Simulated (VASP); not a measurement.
# Si (Fd-3m) in VASP: elastic constants with revPBE

Aim: the elastic constants of Si with revPBE.

Everything below comes from runs of VASP 6.6.1. Logs are shortened: lines on timing, memory, paths and dates and some standing lists are left out, and cuts for length are marked.

### 1 The cell of the first run

The structure is cubic, space group Fd-3m (No. 227). Conventional cell: a = 5.427 Å, b = 5.427 Å, c = 5.427 Å, α = 90.00°, β = 90.00°, γ = 90.00°. Si (site symmetry -43m) has 4 Si at 2.35 Å within 3.1 Å.

### 2 Elastic constants, revPBE

Contents of INCAR:

```
SYSTEM = Si
PREC = Accurate
ENCUT = 500
EDIFF = 1E-8
ISMEAR = 0
SIGMA = 0.01
LREAL = .False.
LASPH = .True.
NELM = 120
ALGO = Normal
ISIF = 3
LWAVE = .False.
LCHARG = .False.
GGA = RE
NBANDS = 11
IBRION = 6
NFREE = 2
POTIM = 0.015
NSW = 1
GGA_COMPAT = .False.
```

Contents of KPOINTS:

```
regular mesh
0
Gamma
  7 7 7
  0 0 0
```

Contents of POSCAR:

```
Si
1.0
    0.0000000000      2.7135600000      2.7135600000
    2.7135600000      0.0000000000      2.7135600000
    2.7135600000      2.7135600000      0.0000000000
Si
2
Direct
    0.7500000000      0.7500000000      0.7500000000
    0.5000000000      0.5000000000      0.5000000000
```

Potentials or basis: VASP PAW PBE potentials, release 64 (Si).

Started as:

```bash
$ cat potpaw_PBE.64/Si/POTCAR > POTCAR
$ mpirun -np 1 vasp_std > vasp.out
```

OUTCAR:

```text
SYSTEM = Si
   PREC = Accurate
   ENCUT = 500
   EDIFF = 1E-8
   ISMEAR = 0
   LREAL = .False.
   LASPH = .True.
   NELM = 120
   ISIF = 3
   GGA = RE
   IBRION = 6
   NFREE = 2
   POTIM = 0.015
   NSW = 1

 ion  position               nearest neighbor table
   1  0.750  0.750  0.750-   2 2.35   2 2.35   2 2.35   2 2.35
   2  0.500  0.500  0.500-   1 2.35   1 2.35   1 2.35   1 2.35

  LATTYP: Found a face centered cubic cell.
 ALAT       =     5.4271200000

  Lattice vectors:

 A1 = (   0.0000000000,   2.7135600000,   2.7135600000)
 A2 = (   2.7135600000,   0.0000000000,   2.7135600000)
 A3 = (   2.7135600000,   2.7135600000,   0.0000000000)

Analysis of symmetry for initial positions (statically):
=====================================================================
 Subroutine PRICEL returns:
 Original cell was already a primitive cell.

 Routine SETGRP: Setting up the symmetry group for a
 face centered cubic supercell.

 Subroutine GETGRP returns: Found 48 space group operations
 (whereof 24 operations were pure point group operations)
 out of a pool of 48 trial point group operations.

The static configuration has the point symmetry T_d .
 The point group associated with its full space group is O_h .

Analysis of symmetry for dynamics (positions and initial velocities):
=====================================================================
 Subroutine PRICEL returns:
 Original cell was already a primitive cell.

 Routine SETGRP: Setting up the symmetry group for a
 face centered cubic supercell.

 Subroutine GETGRP returns: Found 48 space group operations
 (whereof 24 operations were pure point group operations)
 out of a pool of 48 trial point group operations.

The dynamic configuration has the point symmetry T_d .
 The point group associated with its full space group is O_h .

[... 347 lines left out ...]
      5       8.4279      0.00000
      6       8.4696      0.00000
      7       8.5128      0.00000
      8       9.3931      0.00000
      9      13.5787      0.00000
     10      13.5802      0.00000
     11      14.0166      0.00000
[... 309 lines left out ...]
 k-point    24 :       0.0000    0.1429    0.1429
  band No.  band energies     occupation
      1      -5.6956      2.00000
      2       4.2915      2.00000
      3       4.8854      2.00000
      4       4.9725      2.00000
      5       7.8034      0.00000
      6       9.8678      0.00000
      7       9.8947      0.00000
      8      10.4128      0.00000
      9      12.3890      0.00000
     10      13.9743      0.00000
     11      15.3825      0.00000

 [... further k-points ...]
[... 5 lines left out ...]
  --------------------------------------------------------------------------------------
  -------------------------------------------------------------------------------------
  Total        0.8056837      0.8095016      0.8095016      0.0000000      0.1527996      0.0000000
  in kB       32.3018101     32.4548821     32.4548821      0.0000000      6.1261079      0.0000000
  external PRESSURE =      32.4038581 kB  Pullay stress =       0.0000000 kB
[... 17 lines left out ...]
  FREE ENERGIE OF THE ION-ELECTRON SYSTEM (eV)
  ---------------------------------------------------
  free  energy   TOTEN  =       -10.4074516943 eV

  energy  without entropy=      -10.4074516943  energy(sigma->0) =      -10.40745169

 INTERNAL STRAIN TENSORS FROM STRAINED CELLS
 ============================================

 INTERNAL STRAIN TENSOR FOR ION    1 for displacements in x,y,z  (eV/Angst):
          X           Y           Z          XY          YZ          ZX
  --------------------------------------------------------------------------------
  x    -0.00000     0.00000    -0.00000    -0.00000   -10.19379     0.00000
  y    -0.00000    -0.00000    -0.00000    -0.00000     0.00000   -10.19370
  z    -0.00000    -0.00000     0.00000   -10.19369    -0.00000     0.00000

 INTERNAL STRAIN TENSORS FROM DISPLACED ATOMS
 ============================================

 INTERNAL STRAIN TENSOR FOR ION    1 for displacements in x,y,z  (eV/Angst):
          X           Y           Z          XY          YZ          ZX
  --------------------------------------------------------------------------------
  x     0.00000     0.00000     0.00000     0.00000   -10.18846     0.00000
  y     0.00000     0.00000     0.00000     0.00000     0.00000   -10.18846
  z     0.00000     0.00000     0.00000   -10.18846     0.00000     0.00000

 INTERNAL STRAIN TENSOR FOR ION    2 for displacements in x,y,z  (eV/Angst):
          X           Y           Z          XY          YZ          ZX
  --------------------------------------------------------------------------------
  x     0.00000    -0.00000    -0.00000     0.00000    10.18846     0.00000
  y    -0.00000     0.00000    -0.00000     0.00000     0.00000    10.18846
  z    -0.00000    -0.00000     0.00000    10.18846     0.00000     0.00000

 Eigenvectors and eigenvalues of the dynamical matrix
 ----------------------------------------------------

   1 f  =   15.511025 THz    97.458645 2PiTHz  517.392105 cm-1    64.148417 meV
             X         Y         Z           dx          dy          dz
      4.070340  4.070340  4.070340     0.000000   -0.707107    0.000000
      2.713560  2.713560  2.713560     0.000000    0.707107    0.000000
[... 21 lines left out ...]
   6 f  =    0.000000 THz     0.000000 2PiTHz    0.000000 cm-1     0.000000 meV
             X         Y         Z           dx          dy          dz
      4.070340  4.070340  4.070340     0.000000    0.000000    0.707107
      2.713560  2.713560  2.713560     0.000000    0.000000    0.707107

--------------------------------------------------------------------------------------------------------

 ELASTIC MODULI CONTR FROM IONIC RELAXATION (kBar)
 Direction    XX          YY          ZZ          XY          YZ          ZX
 --------------------------------------------------------------------------------
 XX          -0.0000     -0.0000     -0.0000      0.0000      0.0000      0.0000
 YY          -0.0000     -0.0000     -0.0000      0.0000      0.0000      0.0000
 ZZ          -0.0000     -0.0000     -0.0000      0.0000      0.0000      0.0000
 XY           0.0000      0.0000      0.0000   -301.0618      0.0000      0.0000
 YZ           0.0000      0.0000      0.0000      0.0000   -301.0618      0.0000
 ZX           0.0000      0.0000      0.0000      0.0000      0.0000   -301.0618
 --------------------------------------------------------------------------------

 TOTAL ELASTIC MODULI (kBar)
 Direction    XX          YY          ZZ          XY          YZ          ZX
 --------------------------------------------------------------------------------
 XX        1615.4756    646.6371    646.6371     -0.0000     -0.0000     -0.0000
 YY         646.6371   1615.4756    646.6371      0.0000      0.0000     -0.0000
 ZZ         646.6371    646.6371   1615.4756      0.0000      0.0000     -0.0000
 XY          -0.0000      0.0000      0.0000    770.4702      0.0000      0.0000
 YZ          -0.0000      0.0000      0.0000      0.0000    770.4702      0.0000
 ZX          -0.0000     -0.0000     -0.0000      0.0000      0.0000    770.4702
 --------------------------------------------------------------------------------
```

OSZICAR:

```text
N       E                     dE             d eps       ncg     rms          rms(c)
DAV:   1     0.719716946447E+01    0.71972E+01   -0.33283E+03   440   0.576E+02
DAV:   2    -0.100759355834E+02   -0.17273E+02   -0.16619E+02   610   0.859E+01
DAV:   3    -0.105576662735E+02   -0.48173E+00   -0.47942E+00   539   0.122E+01
[... 168 lines left out ...]
DAV:   2    -0.104074788156E+02   -0.59554E-03   -0.62877E-03  1755   0.486E-01    0.813E-02
DAV:   3    -0.104074523075E+02    0.26508E-04   -0.15704E-04  1627   0.781E-02    0.112E-02
DAV:   4    -0.104074523851E+02   -0.77651E-07   -0.17869E-05  1757   0.252E-02    0.352E-03
DAV:   5    -0.104074516782E+02    0.70688E-06   -0.22881E-06  1666   0.794E-03    0.985E-04
DAV:   6    -0.104074516962E+02   -0.18009E-07   -0.47547E-07  1713   0.369E-03    0.557E-04
DAV:   7    -0.104074516943E+02    0.19774E-08   -0.47888E-08  1648   0.114E-03
  15 F= -.10407452E+02 E0= -.10407452E+02  d E =-.479941E-34
```

Run time: 2.6 min. Hardware: 1 thread of Intel Xeon 6975P-C, shared host; peak memory 0.2 GiB.

Results:

```
Elastic constants C11, C12, C44 : 165, 68, 77 GPa
Voigt bulk modulus              : 100 GPa
Highest phonon frequency at Γ   : 517 cm⁻¹
```

Phonon frequencies in cm⁻¹ (negative: imaginary):
| q point | frequencies |
| --- | --- |
| (0.000, 0.000, 0.000) | 0 0 0 517 517 517 |

Elastic tensor in Voigt notation (GPa, in the Cartesian axes of the cell as first typed):
```
165  68  68   0   0   0
 68 165  68   0   0   0
 68  68 165   0   0   0
  0   0   0  77   0   0
  0   0   0   0  77   0
  0   0   0   0   0  77
```

Clamped-ion elastic tensor (GPa):
```
165  68  68   0   0   0
 68 165  68   0   0   0
 68  68 165   0   0   0
  0   0   0 107   0   0
  0   0   0   0 107   0
  0   0   0   0   0 107
```

On the elastic constants: the cell is under a pressure of 3.2 GPa, the mean of the first three numbers on OUTCAR's first "in kB" line. That line isn't among those quoted here. VASP's IBRION = 6 tables leave the pressure out of the nine constants of the upper-left block (C11, C12, …, C33). This is a convention, and it matters only for a stressed cell: the moduli and the test of stability need the slopes of stress against strain, which include it. So 3.2 GPa was added to those nine, and the others, such as C44, are unchanged. That makes C11 165 GPa in place of 162, and the Voigt bulk modulus 100 GPa in place of 97. The table in the OUTCAR excerpt is as VASP printed it.

Caveat: the cell is under stress, which shifts elastic constants; the PAW data sets were made with another functional, which shifts forces and pressure a little.
